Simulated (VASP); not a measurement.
# Cs2RbP (Cmcm) in VASP: single point with PBEsol

Aim: the single point of Cs2RbP with PBEsol.

Program: VASP 6.6.1. These are calculated values, not measurements. Logs are shortened: lines on timing, memory, paths and dates and some standing lists are left out, and cuts for length are marked.

**1. The cell of the first run**

Symmetry: Cmcm, No. 63, orthorhombic system. Conventional cell: a = 11.376 Å, b = 9.617 Å, c = 6.753 Å, α = 90.00°, β = 90.00°, γ = 90.00°. Cs (site symmetry m) has 4 P at 3.62 to 4.21 Å and 5 Cs at 3.65 to 4.68 Å and 4 Rb at 4.37 to 4.43 Å within 4.8 Å. Rb (site symmetry 2/m) has 2 P at 3.29 Å and 2 Rb at 3.38 Å and 8 Cs at 4.37 to 4.43 Å within 4.5 Å. P (site symmetry m2m) has 2 Rb at 3.29 Å and 8 Cs at 3.62 to 4.21 Å within 4.3 Å.

**2. Single point, PBEsol**

INCAR reads:

```
PREC = Accurate
ENCUT = 500
EDIFF = 1E-6
ISMEAR = -1
SIGMA = 0.03
LREAL = F
LASPH = T
NELM = 120
ALGO = Normal
ISIF = 2
LWAVE = F
LCHARG = F
GGA = PS
NBANDS = 42
GGA_COMPAT = F
```

KPOINTS reads:

```
Automatic mesh
0
Gamma
  4 4 4
```

POSCAR reads:

```
Cs2RbP
1.0
    5.6879552366     -4.8083456013      0.0000000000
    5.6879552366      4.8083456013      0.0000000000
    0.0000000000      0.0000000000      6.7533443580
Cs Rb P
4 2 2
Direct
    0.9581389688      0.7208736603      0.2500000000
    0.0418610312      0.2791263397      0.7500000000
    0.2791263397      0.0418610312      0.2500000000
    0.7208736603      0.9581389688      0.7500000000
    0.5000000000      0.5000000000      0.5000000000
    0.5000000000      0.5000000000      0.0000000000
    0.2058584843      0.7941415157      0.7500000000
    0.7941415157      0.2058584843      0.2500000000
```

Potentials or basis: VASP PAW PBE potentials, release 64 (Cs_sv, Rb_sv, P).

The run is started by

```bash
cat potpaw_PBE.64/Cs_sv/POTCAR potpaw_PBE.64/Rb_sv/POTCAR potpaw_PBE.64/P/POTCAR > POTCAR
mpirun -np 1 vasp_std > vasp.out
```

OUTCAR:

```text
PREC = Accurate
   ENCUT = 500
   EDIFF = 1E-6
   ISMEAR = -1
   LREAL = F
   LASPH = T
   NELM = 120
   ISIF = 2
   GGA = PS

 ion  position               nearest neighbor table
   1  0.958  0.721  0.250-   5 4.37   6 4.37   5 4.43   6 4.43
   2  0.042  0.279  0.750-   5 4.37   6 4.37   5 4.43   6 4.43
   3  0.279  0.042  0.250-   5 4.37   6 4.37   5 4.43   6 4.43
   4  0.721  0.958  0.750-   5 4.37   6 4.37   5 4.43   6 4.43
   5  0.500  0.500  0.500-   7 3.29   8 3.29   6 3.38   6 3.38   1 4.37   2 4.37   3 4.37   4 4.37
                             2 4.43   3 4.43   4 4.43   1 4.43
   6  0.500  0.500  0.000-   7 3.29   8 3.29   5 3.38   5 3.38   1 4.37   2 4.37   3 4.37   4 4.37
                             2 4.43   3 4.43   4 4.43   1 4.43
   7  0.206  0.794  0.750-   5 3.29   6 3.29
   8  0.794  0.206  0.250-   5 3.29   6 3.29

  LATTYP: Found a base centered orthorhombic cell.
 ALAT       =     9.6166912026
 B/A-ratio  =     1.1829339462
 C/A-ratio  =     0.7022523876

  Lattice vectors:

 A1 = (  -5.6879552366,  -4.8083456013,   0.0000000000)
 A2 = (   5.6879552366,  -4.8083456013,   0.0000000000)
 A3 = (   0.0000000000,   0.0000000000,   6.7533443580)

Analysis of symmetry for initial positions (statically):
=====================================================================
 Subroutine PRICEL returns:
 Original cell was already a primitive cell.

 Routine SETGRP: Setting up the symmetry group for a
 base centered orthorhombic supercell.

 Subroutine GETGRP returns: Found  8 space group operations
 (whereof  4 operations were pure point group operations)
 out of a pool of  8 trial point group operations.

The static configuration has the point symmetry C_2h.
 The point group associated with its full space group is D_2h.

Analysis of symmetry for dynamics (positions and initial velocities):
=====================================================================
 Subroutine PRICEL returns:
 Original cell was already a primitive cell.

 Routine SETGRP: Setting up the symmetry group for a
 base centered orthorhombic supercell.

 Subroutine GETGRP returns: Found  8 space group operations
 (whereof  4 operations were pure point group operations)
 out of a pool of  8 trial point group operations.

The dynamic configuration has the point symmetry C_2h.
 The point group associated with its full space group is D_2h.

 Subroutine INISYM returns: Found  8 space group operations
 (whereof  4 operations are pure point group operations),
 and found     1 'primitive' translations

----------------------------------------------------------------------------------------

                                     Primitive cell

  volume of cell :     369.4033

  direct lattice vectors                    reciprocal lattice vectors
     5.687955237 -4.808345601  0.000000000     0.087905052 -0.103985870  0.000000000
     5.687955237  4.808345601  0.000000000     0.087905052  0.103985870  0.000000000
     0.000000000  0.000000000  6.753344358     0.000000000  0.000000000  0.148074783

  length of vectors
     7.448021361  7.448021361  6.753344358     0.136162988  0.136162988  0.148074783

  position of ions in fractional coordinates (direct lattice)
     0.958138969  0.720873660  0.250000000
     0.041861031  0.279126340  0.750000000
     0.279126340  0.041861031  0.250000000
     0.720873660  0.958138969  0.750000000
     0.500000000  0.500000000  0.500000000
     0.500000000  0.500000000  0.000000000
     0.205858484  0.794141516  0.750000000
     0.794141516  0.205858484  0.250000000

  ion indices of the primitive-cell ions
   primitive index   ion index
                 1           1
                 2           2
                 3           3
                 4           4
                 5           5
                 6           6
                 7           7
                 8           8

----------------------------------------------------------------------------------------

 KPOINTS: Automatic mesh

Automatic generation of k-mesh.
 Grid dimensions read from file:
 generate k-points for:    4    4    4

 Generating k-lattice:

  Cartesian coordinates                     Fractional coordinates (reciprocal lattice)
     0.021976263 -0.025996467  0.000000000     0.250000000  0.000000000  0.000000000
     0.021976263  0.025996467  0.000000000     0.000000000  0.250000000  0.000000000
     0.000000000  0.000000000  0.037018696     0.000000000  0.000000000  0.250000000

  Length of vectors
     0.034040747  0.034040747  0.037018696

  Shift w.r.t. Gamma in fractional coordinates (k-lattice)
     0.000000000  0.000000000  0.000000000

 Subroutine IBZKPT returns following result:
 ===========================================

 Found     21 irreducible k-points:

 Following reciprocal coordinates:
            Coordinates               Weight
  0.000000  0.000000  0.000000      1.000000
  0.250000  0.000000  0.000000      4.000000
  0.500000  0.000000  0.000000      2.000000
  0.250000  0.250000  0.000000      2.000000
  0.500000  0.250000  0.000000      4.000000
 -0.250000  0.250000  0.000000      2.000000
[... 13 lines left out ...]
 -0.250000  0.250000  0.500000      2.000000
  0.500000  0.500000  0.500000      1.000000
   k-points           NKPTS =     21   k-points in BZ     NKDIM =     21   number of bands    NBANDS=     42
   number of dos      NEDOS =    301   number of ions     NIONS =      8
   total plane-waves  NPLWV = 145800
   dimension x,y,z NGX =    54 NGY =   54 NGZ =   50
   dimension x,y,z NGXF=   108 NGYF=  108 NGZF=  100
   ions per type =               4   2   2
   NGX,Y,Z   is equivalent  to a cutoff of  12.05, 12.05, 12.31 a.u.
   NGXF,Y,Z  is equivalent  to a cutoff of  24.11, 24.11, 24.62 a.u.
 SYSTEM =  unknown system
   PREC   = accura    normal or accurate (medium, high low for compatibility)
   ISTART =      0    job   : 0-new  1-cont  2-samecut
   ICHARG =      2    charge: 1-file 2-atom 10-const
   ISPIN  =      1    spin polarized calculation?
   LNONCOLLINEAR =      F non collinear calculations
   LSORBIT =      F    spin-orbit coupling
   LASPH  =      T    aspherical Exc in radial PAW
   ENCUT  =  500.0 eV  36.75 Ry    6.06 a.u.  13.58 13.58 12.31*2*pi/ulx,y,z
   NELM   =    120;   NELMIN=  2; NELMDL= -5     # of ELM steps
   EDIFF  = 0.1E-05   stopping-criterion for ELM
   LREAL  =      F    real-space projection
[... 7 lines left out ...]
   TEBEG  =    0.0;   TEEND  =   0.0 temperature during run
   PSTRESS=    0.0 pullay stress
   NELECT =      64.0000    total number of electrons
   NUPDOWN=      -1.0000    fix difference up-down
   EMIN   =  10.00;   EMAX   =-10.00  energy-range for DOS
   EFERMI =   0.00;   METHOD = LEGACY
   ISMEAR =    -1;   SIGMA  =   0.03  broadening in eV -4-tet -1-fermi 0-gaus
   EFERMI_NEDOS =   21; number of points for ismear=-14 and -15
   IALGO  =     38    algorithm
   IMIX   =      4    mixing-type and parameters
     AMIX     =   0.40;   BMIX     =  1.00
     AMIX_MAG =   1.60;   BMIX_MAG =  1.00
  volume/ion in A,a.u.               =      46.18       311.61
  Fermi-wavevector in a.u.,A,eV,Ry     =   0.912644  1.724646 11.332544  0.832918
  Thomas-Fermi vector in A             =   2.037063
   LORBIT       =      0    0 simple, 1 ext, 2 COOP (PROOUT), +10 PAW based schemes
   GGA     = PS    functional components
   LHFCALC =     F    Hartree Fock is set to
   AEXX    =    0.0000 exact exchange contribution
   IVDW    =     0    specifies the selected vdW correction
   LEPSILON=     F    determine dielectric tensor
   LRPA    =     F    only Hartree local field effects (RPA)
 non-spin polarized calculation
  energy-cutoff  :      500.00
  volume of cell :      369.40
 maximum number of plane-waves:      9405
   NGX = 27   NGY = 27   NGZ = 25

 number of electron      64.0000001 magnetization

 Free energy of the ion-electron system (eV)
  ---------------------------------------------------
  ext. energy  EPLUGINS =         0.00000000
  ---------------------------------------------------
  free energy    TOTEN  =       -17.67129585 eV

  energy without entropy =      -17.66703412  energy(sigma->0) =      -17.66916498

 E-fermi :   1.8943     XC(G=0):  -7.6743

 val. band max:        1.8713179789   @ k =   0.2500   0.2500   0.0000
 cond. band min:       1.9913406446   @ k =   0.2500   0.0000   0.0000
 fundamental gap:      0.1200226656
 Fermi energy:         1.8943039193

 k-point     1 :       0.0000    0.0000    0.0000
  band No.  band energies     occupation
      1     -26.6185      2.00000
      2     -26.4500      2.00000
      3     -20.9746      2.00000
      4     -20.8796      2.00000
      5     -20.8382      2.00000
      6     -20.7784      2.00000
[... 34 lines left out ...]
     41       4.5809      0.00000
     42       4.8904      0.00000

 k-point     2 :       0.2500    0.0000    0.0000
  band No.  band energies     occupation
      1     -26.6185      2.00000
      2     -26.4500      2.00000
      3     -20.9701      2.00000
      4     -20.8829      2.00000
      5     -20.8430      2.00000
      6     -20.7749      2.00000
[... 34 lines left out ...]
     41       4.6274      0.00000
     42       4.6993      0.00000

 k-point     3 :       0.5000    0.0000    0.0000
  band No.  band energies     occupation
      1     -26.6185      2.00000
      2     -26.4500      2.00000
      3     -20.9651      2.00000
      4     -20.8872      2.00000
      5     -20.8468      2.00000
      6     -20.7719      2.00000
[... 762 lines left out ...]
      4     -20.9252      2.00000
      5     -20.8106      2.00000
      6     -20.8106      2.00000
[... 34 lines left out ...]
     41       4.7611      0.00000
     42       4.7611      0.00000

 k-point    21 :       0.5000    0.5000    0.5000
  band No.  band energies     occupation
      1     -26.5355      2.00000
      2     -26.5355      2.00000
      3     -20.9230      2.00000
      4     -20.9230      2.00000
      5     -20.8130      2.00000
      6     -20.8130      2.00000
[... 34 lines left out ...]
     41       5.1067      0.00000
     42       5.1316      0.00000

------------------------ aborting loop because EDIFF is reached ----------------------------------------

  FORCE on cell =-STRESS in cart. coord.  units (eV):
  Direction    XX          YY          ZZ          XY          YZ          ZX
  --------------------------------------------------------------------------------------
  -------------------------------------------------------------------------------------
  Total        0.0774362      0.1765921      0.0650855      0.0000000      0.0000000      0.0000000
  in kB        0.3358566      0.7659159      0.2822893      0.0000000      0.0000000      0.0000000
  external PRESSURE =       0.4613539 kB  Pullay stress =       0.0000000 kB

 VOLUME and BASIS-vectors are now :
 -----------------------------------------------------------------------------
  energy-cutoff  :      500.00
  volume of cell :      369.40
      direct lattice vectors                 reciprocal lattice vectors
     5.687955237 -4.808345601  0.000000000     0.087905052 -0.103985870  0.000000000
     5.687955237  4.808345601  0.000000000     0.087905052  0.103985870  0.000000000
     0.000000000  0.000000000  6.753344358     0.000000000  0.000000000  0.148074783

 POSITION                                       TOTAL-FORCE (eV/Angst)
 -----------------------------------------------------------------------------------
      9.55015     -1.14085      1.68834        -0.008067     -0.007333     -0.000000
      1.82576      1.14085      5.06501         0.008067      0.007333      0.000000
      1.82576     -1.14085      1.68834         0.008067     -0.007333      0.000000
      9.55015      1.14085      5.06501        -0.008067      0.007333     -0.000000
      5.68796      0.00000      3.37667        -0.000000      0.000000      0.000000
      5.68796      0.00000      0.00000        -0.000000      0.000000      0.000000
      5.68796      2.82867      5.06501        -0.000000      0.004757     -0.000000
      5.68796     -2.82867      1.68834        -0.000000     -0.004757      0.000000
 -----------------------------------------------------------------------------------
    total drift:                                0.000000     -0.000000      0.000000

  FREE ENERGIE OF THE ION-ELECTRON SYSTEM (eV)
  ---------------------------------------------------
  free  energy   TOTEN  =       -17.6712958503 eV

  energy  without entropy=      -17.6670341192  energy(sigma->0) =      -17.66916498
```

Run time: 7.2 min. Hardware: 1 thread of Intel Xeon 8259CL, shared host; peak memory 0.51 GiB.

What came out:

| Property | Result |
| --- | --- |
| Free energy | -17.6713 eV |
| Pressure | 0.0 GPa |
| Largest force | 0.011 eV/Å |
| Band gap on the k mesh | zero (bands 32 and 33 overlap by 0.06 eV) |

Forces in eV/Å, atoms in the order of the input:
```
Cs  -0.008 -0.007  0.000
Cs   0.008  0.007  0.000
Cs   0.008 -0.007  0.000
Cs  -0.008  0.007  0.000
Rb   0.000  0.000  0.000
Rb   0.000  0.000  0.000
P    0.000  0.005  0.000
P    0.000 -0.005  0.000
```

Levels at points of the mesh, in eV from the Fermi level:
```
           k point  band 30  band 31  band 32  band 33  band 34  band 35
(0.00, 0.00, 0.00)    -0.55    -0.37    -0.24    -0.08     1.37     1.51
(0.50, 0.00, 0.00)    -0.57    -0.42    -0.14     0.43     0.86     1.04
(0.50, 0.50, 0.00)    -0.64    -0.18    -0.13     0.52     1.11     1.29
(0.00, 0.00, 0.50)    -0.35    -0.29    -0.29     0.63     0.63     1.84
(0.50, 0.00, 0.50)    -0.40    -0.22    -0.22     0.98     0.98     1.09
(0.50, 0.50, 0.50)    -0.58    -0.57    -0.57     1.00     1.00     1.37
```

Caveat: semilocal functionals underestimate gaps, and a narrow one can read as zero; the PAW data sets were made with another functional, which shifts forces and pressure a little; spin-orbit coupling is left out, which moves the levels of the heavy elements.

The gap in the log of VASP goes by the Fermi energy; the results here count the filled bands.